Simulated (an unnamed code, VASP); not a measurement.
WS2: VASP beside the unnamed code

Contents of POSCAR:

```
WS2
1.0
    3.1485079199      0.0000000000      0.0000000000
   -1.5742539599      2.7266878426      0.0000000000
    0.0000000000      0.0000000000     30.8325707176
W S
1 2
Direct
    0.3333333333      0.6666666667      0.2918991116
    0.6666666667      0.3333333333      0.3428284563
    0.6666666667      0.3333333333      0.2409697669
```

The input INCAR.step1:

```
SYSTEM = WS2
PREC = Accurate ; ENCUT = 520
EDIFF = 1E-5 ; ISMEAR = 0
SIGMA = 0.01 ; LREAL = .False.
LASPH = .True. ; NELM = 80
ALGO = Normal ; ISIF = 2
LWAVE = .True. ; LCHARG = .False.
LDIPOL = .True. ; IDIPOL = 3
DIPOL = 0.5 0.5 0.292 ; NBANDS = 20
GGA = PE
```

The input INCAR.step2:

```
SYSTEM = WS2
PREC = Accurate ; ENCUT = 520
EDIFF = 1E-6 ; ISMEAR = 0
SIGMA = 0.01 ; LREAL = .False.
LASPH = .True. ; NELM = 80
ALGO = Normal ; ISIF = 2
LWAVE = .False. ; LCHARG = .False.
LDIPOL = .True. ; IDIPOL = 3
DIPOL = 0.5 0.5 0.292 ; GGA = PE
LHFCALC = .True. ; HFSCREEN = 0.2079
PRECFOCK = Normal ; NBANDS = 20
ISTART = 1
```

File KPOINTS:

```
Automatic mesh
0
Gamma
  6 6 1
  0 0 0
```

Input for the unnamed code:

```yaml
crystal:
  lattice:
    - [3.1485079199, 0.0, 0.0]
    - [-1.5742539599, 2.7266878426, 0.0]
    - [0.0, 0.0, 30.8325707176]
  atoms:
    - { symbol: W, position: [0.3333333333, 0.6666666667, 0.2918991116] }
    - { symbol: S, position: [0.6666666667, 0.3333333333, 0.3428284563] }
    - { symbol: S, position: [0.6666666667, 0.3333333333, 0.2409697669] }
  periodic: [true, true, false]
kpoints:
  mp_grid: { grid: [6, 6, 1] }
  band_path:
    path: [[0.0, 0.0, 0.0], [0.5, 0.0, 0.0], [0.3333333333, 0.3333333333, 0.0]]
    npoints: 1
hamiltonian:
  xc: hse06
scf:
  occupations: { method: fixed }
  n_extra_bands: 4
output:
  forces: true
  stress: true
  eigenvalues: true
```

Change from the starting cell: hydrostatic strain -1.0%.

Alike in both runs: task single point; functional HSE06; k mesh 6 × 6 × 1; no spin polarisation.

|  | VASP | unnamed code |
| --- | --- | --- |
| version | VASP 6.6.1 | unnamed code |
| potentials or method | VASP PAW PBE potentials, release 64 (W_sv, S) | plane waves, PAW |
| plane-wave cutoff (eV) | 520 | 420 |
| occupations | gaussian, width 0.01 eV | fixed |
| valence electrons in the cell | 26 | 26 |

|  | VASP | unnamed code | unnamed code less VASP |
| --- | --- | --- | --- |
| gap on the k mesh at the Fermi level (eV) | 2.45 | 2.45 | +0.003 |
| rms of the force components (eV/Å) | 0.121 | 0.094 | -0.0265 |

Atom by atom the forces differ by 0.027 eV/Å (rms over components). The unnamed code's warnings: stress exchange threshold loose, stress scf threshold loose.

Spin-orbit coupling is off throughout.

Time and hardware:

- unnamed code: 20 s of wall time on 1 NVIDIA H100 GPU, with 2 threads of an AMD EPYC 7R13 (Zen 3).

Each time is that of a single run on a shared host, so it is rough. A run may also have computed things that aren't shown. The unnamed code was a development build. These times show the scale of the cost.
